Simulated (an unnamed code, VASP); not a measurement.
**K2S: VASP beside the unnamed code**

```
K S
1.0
     0.00000    3.70272    3.70272
     3.70272    0.00000    3.70272
     3.70272    3.70272    0.00000
K S
2 1
Direct
  0.25000 0.25000 0.25000
  0.75000 0.75000 0.75000
  0.00000 0.00000 0.00000
```

Alike in both runs: task single point; functional PBE0; k mesh 4 × 4 × 4; no spin polarisation.

|  | VASP | unnamed code |
| --- | --- | --- |
| version | VASP 6.6.1 | unnamed code |
| potentials or method | VASP PAW PBE potentials, release 64 (K_sv, S) | plane waves, PAW |
| plane-wave cutoff (eV) | 400 | 420 |
| occupations | gaussian, width 0.01 eV | fixed |
| valence electrons in the cell | 24 | 24 |

The unnamed code gave:

| Property | Result |
| --- | --- |
| gap on the k mesh at the Fermi level (eV) | 4.01 |
| pressure (GPa) | 0.1 |

Task: Which values does VASP return?

Result: gap on the k mesh at the Fermi level (eV): 4.02; pressure (GPa): 0.1.

The unnamed code's warnings: stress exchange threshold loose, stress scf threshold loose.

Cost of the runs:

|  | VASP | unnamed code |
| --- | --- | --- |
| wall time | not given | 71 s |
| run on | 1 core | 2 threads |
| processor | Intel Xeon 6975P-C (Granite Rapids) | Arm Neoverse N1 |
| launch command | `mpirun -np 1 vasp_std > vasp.out` | `dft run input.yaml --threads 2 --pin off --max-ram 2211MiB --backend cpu --events-out ev --progress --plain --runs-dir out` |

Each run was timed once on a shared host, so it is rough. A time includes anything else that the run computed. The unnamed code was a development build.
